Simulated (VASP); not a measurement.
Here is a VASP 6.6.1 calculation.

The input INCAR:

```
SYSTEM = Sr3Mg
PREC = Accurate
ENCUT = 600
EDIFF = 1E-6
ISMEAR = -1
SIGMA = 0.1
LREAL = .FALSE.
LASPH = .TRUE.
NELM = 120
ALGO = Normal
ISIF = 2
LWAVE = .FALSE.
LCHARG = .FALSE.
GGA = PS
NBANDS = 24
GGA_COMPAT = .FALSE.
```

KPOINTS

```
Automatic mesh
0
G
  4 4 1
  0 0 0
```

The input POSCAR:

```
Sr3Mg
1.0
    4.2078400000      0.0000000000      0.0000000000
   -2.1039200000      3.6440900000      0.0000000000
    0.0000000000      0.0000000000     12.3733500000
Sr Mg
3 1
Direct
    0.6668260662      0.3321283920      0.0005939650
   -0.0015967306     -0.0020083497      0.2844132728
   -0.0006732548      0.0016689145      0.7149137249
    0.6742753707      0.3389008411      0.5002849318
```

Potentials or basis: VASP PAW PBE potentials, release 64 (Sr_sv, Mg).

The run is started by

```bash
$ cat potpaw_PBE.64/Sr_sv/POTCAR potpaw_PBE.64/Mg/POTCAR > POTCAR
$ mpirun -np 1 vasp_std > vasp.out
```

Q: Predict the pressure.

A: -0.5 GPa.

Q: Predict the largest force.

A: 0.067 eV/Å.

Stress tensor (GPa, compression positive):
```
-0.27 -0.04  0.00
-0.04 -0.21 -0.01
 0.00 -0.01 -1.00
```

Caveat: the k points lie up to 0.51 Å⁻¹ apart; the PAW data sets were made with another functional, which shifts forces and pressure a little.

The PBEsol single point behind this (4 atoms in its input) took 2 min on one MPI rank of Intel Xeon (Emerald Rapids). The host was shared, so the time is rough.
